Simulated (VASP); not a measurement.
# Li17Nb16O48 (a cell with a defect) in VASP: a series of runs, part 2 of 2

VASP 6.6.1.

### 3 Single point, PBE

Input file INCAR:

```
SYSTEM = Li17Nb16O48
PREC = Accurate
ENCUT = 520
EDIFF = 1E-6
ISMEAR = -1
SIGMA = 0.01
LREAL = Auto
LASPH = .True.
NELM = 60
ALGO = Normal
ISIF = 2
LWAVE = .False.
LCHARG = .True.
GGA = PE
LELF = .True.
LVHAR = .True.
NELECT = 546.0
NBANDS = 320
```

Input file KPOINTS:

```
Automatic mesh
0
Gamma
  1 1 1
  0 0 0
```

Input file POSCAR:

```
Li17Nb16O48
1.0
    5.1899002700      2.9963903200      9.3444465000
   -5.1899002700      2.9963903200      9.3444465000
    0.0000000000     -5.9927806400      9.3444465000
Li Nb O
17 16 48
Direct
    0.3601980101      0.3607083894      0.3595807358
    0.1098554535      0.1087576916      0.1088957276
    0.3600700844      0.3573949002      0.8603812871
    0.1091620391      0.1109610267      0.6089034333
    0.3603000518      0.8598871425      0.3577813230
    0.1086047494      0.6090308783      0.1113533870
    0.3600653241      0.8595982832      0.8598711062
    0.1088283263      0.6084524541      0.6090365385
    0.8637033737      0.3634229635      0.3640170744
    0.5924260300      0.0925328985      0.0929510288
    0.8607195516      0.3594515186      0.8604035564
    0.6092041617      0.1083848350      0.6097662547
    0.8596264330      0.8601564091      0.3610152928
    0.6086048675      0.6095150035      0.1091599998
    0.8576739045      0.8599231029      0.8602790923
    0.6112409880      0.6085033806      0.6093784640
    0.6679120850      0.1674443614      0.1676072980
    0.4968990464      0.5019599893      0.5020034802
    0.2502715594      0.2492168010      0.2495407198
    0.4987118597      0.5005332744      1.0000420038
    0.2482357877      0.2506237040      0.7482958200
    0.4998365242      0.9985864240      0.5008088280
    0.2482142601      0.7479636061      0.2510405418
    0.4967559696      0.9964726053      0.9968100326
    0.2498766778      0.7495917451      0.7500102134
    0.9992536764      0.4990620690      0.4994537386
    0.7564647350      0.2562976664      0.2565305087
    1.0021851839      0.5015934214      0.9970532604
    0.7494082286      0.2491009749      0.7505273560
    1.0019185700      0.9966101491      0.5023590060
    0.7493735173      0.7501251536      0.2495354545
    1.0007986531      0.9996239916      0.9988595681
    0.7509080992      0.7480040672      0.7482896248
    0.1418488787      0.3206174147      0.4444626377
    0.3216817344      0.4448996484      0.1408410063
    0.4577448430      0.1389995926      0.3118408089
    0.1978770644      0.0703102030      0.3918047924
    0.3884658496      0.1920650229      0.0711922813
    0.0730673576      0.3903075880      0.1949338069
    0.1383373911      0.3222318544      0.9454465645
    0.3204233660      0.4448321974      0.6415611747
    0.4437093140      0.1394314146      0.8188689040
    0.1915765357      0.0725361684      0.8920759545
    0.3877689731      0.1960281183      0.5704345847
    0.0694613774      0.3914950333      0.6953804399
    0.1414491018      0.8201424406      0.4452463887
    0.3187672908      0.9434998095      0.1398025264
    0.4452926175      0.6381150560      0.3226278329
    0.1952611592      0.5692233469      0.3918131089
    0.3919730357      0.6913503243      0.0728863633
    0.0703860343      0.8875981189      0.1963555472
    0.1393734469      0.8205708021      0.9461630570
    0.3208405438      0.9457681435      0.6395261363
    0.4460015103      0.6391571998      0.8209753162
    0.1951719354      0.5710853634      0.8905555339
    0.3904697304      0.6949239918      0.5714695125
    0.0713483473      0.8901839184      0.6953305746
    0.6421275170      0.3200033327      0.4507709983
    0.8201874188      0.4504347600      0.1422094256
    0.9506094707      0.1418233879      0.3204365086
    0.6943397842      0.0781685472      0.3845070475
    0.8843247498      0.1941779208      0.0784502360
    0.5782934739      0.3842124581      0.1944760385
    0.6392337326      0.3116345824      0.9577614769
    0.8208116470      0.4441242337      0.6420153595
    0.9451443433      0.1404414942      0.8218314224
    0.6922252705      0.0707771750      0.8886984550
    0.8905398760      0.1945661734      0.5732820177
    0.5705618297      0.3913534721      0.6980447662
    0.6406540439      0.8215378714      0.4452310591
    0.8118923887      0.9574108973      0.1393473590
    0.9443059441      0.6415633375      0.3210147695
    0.6948161821      0.5728809762      0.3905970991
    0.8915995367      0.6977239350      0.0706354953
    0.5710164650      0.8883396421      0.1923926475
    0.6396478586      0.8184934245      0.9438811493
    0.8224955926      0.9450554359      0.6385491776
    0.9450751424      0.6412032800      0.8205656998
    0.6961980336      0.5702017321      0.8879164447
    0.8917025554      0.6950698134      0.5695386655
    0.5727867922      0.8917564293      0.6916625621
```

Potentials or basis: VASP PAW PBE potentials, release 64 (Li_sv, Nb_sv, O).

Run with:

```
$ cat potpaw_PBE.64/Li_sv/POTCAR potpaw_PBE.64/Nb_sv/POTCAR potpaw_PBE.64/O/POTCAR > POTCAR
$ mpirun -np 1 vasp_gam > vasp.out
```

Run time: 15 min. Hardware: 1 thread of Intel Xeon Platinum 8259CL at 2.50GHz (Skylake/Cascade Lake), shared host; peak memory 1.1 GiB.

The run converged. Its results:

```yaml
Free_energy: -649.0411 eV
Largest_force: 0.042 eV/Å
```

Forces in eV/Å, atoms in the order of the input:
```
Li   0.001 -0.003 -0.002
Li  -0.002  0.001 -0.005
Li   0.000  0.001 -0.004
Li   0.001 -0.001 -0.004
Li   0.000 -0.001 -0.004
Li   0.003  0.003 -0.003
Li  -0.002 -0.001 -0.002
Li  -0.002  0.003 -0.004
Li  -0.001  0.002 -0.008
Li   0.002  0.001  0.022
Li   0.001  0.002 -0.003
Li  -0.001 -0.001 -0.003
Li   0.001  0.000 -0.007
Li   0.000  0.000 -0.002
Li   0.000  0.002 -0.004
Li  -0.003  0.000 -0.004
Li   0.001 -0.003 -0.001
Nb   0.005  0.003  0.034
Nb   0.004  0.003  0.037
Nb   0.000  0.009  0.034
Nb  -0.002 -0.005  0.041
Nb  -0.004 -0.005  0.039
Nb   0.005  0.005  0.037
Nb  -0.003 -0.003  0.032
Nb   0.001  0.000  0.038
Nb   0.002  0.002  0.035
Nb   0.000 -0.008  0.022
Nb   0.000  0.002  0.034
Nb  -0.002  0.001  0.038
Nb  -0.009  0.001  0.033
Nb  -0.002  0.000  0.037
Nb   0.008 -0.003  0.035
Nb  -0.007  0.000  0.040
O   -0.002  0.009 -0.009
O    0.008 -0.005 -0.011
O   -0.009 -0.006 -0.011
O   -0.007 -0.006 -0.012
O    0.000 -0.004 -0.018
O   -0.001  0.008 -0.011
O    0.001  0.010 -0.010
O    0.009 -0.007 -0.010
O   -0.006 -0.002 -0.016
O   -0.005  0.000 -0.011
O    0.012 -0.006 -0.013
O   -0.003  0.007 -0.015
O    0.001  0.011 -0.012
O    0.007 -0.005 -0.016
O   -0.011 -0.003 -0.010
O   -0.007 -0.006 -0.014
O    0.002 -0.009 -0.009
O   -0.001  0.011 -0.013
O    0.000  0.011 -0.009
O    0.009 -0.002 -0.008
O   -0.009 -0.007 -0.007
O   -0.010 -0.008 -0.011
O    0.010 -0.006 -0.011
O   -0.001  0.012 -0.011
O   -0.002  0.014 -0.012
O    0.013 -0.007 -0.012
O   -0.012 -0.007 -0.012
O   -0.008 -0.002 -0.002
O    0.007 -0.005 -0.001
O    0.005  0.009 -0.002
O   -0.002  0.008 -0.009
O    0.009 -0.003 -0.009
O   -0.010 -0.007 -0.011
O   -0.003  0.000 -0.014
O    0.008 -0.005 -0.013
O    0.000  0.009 -0.011
O    0.004  0.011 -0.012
O    0.007 -0.004 -0.010
O   -0.009 -0.003 -0.009
O   -0.010 -0.004 -0.009
O    0.011 -0.007 -0.011
O    0.004  0.002 -0.017
O    0.000  0.009 -0.017
O    0.010 -0.007 -0.011
O   -0.009 -0.006 -0.012
O   -0.007 -0.007 -0.015
O    0.011 -0.002 -0.014
O    0.005  0.008 -0.009
```

Levels at points of the mesh, in eV from the Fermi level:
```csv
k point,band 271,band 272,band 273,band 274,band 275,band 276
"(0.00, 0.00, 0.00)",-0.42,-0.28,-0.28,3.34,3.34,3.34
```

Caveat: the k points lie up to 0.73 Å⁻¹ apart; the cell carries a net charge on a neutralising background, which shifts energy and pressure; the cell is charged against a uniform background, so pressure and absolute levels hang on convention.
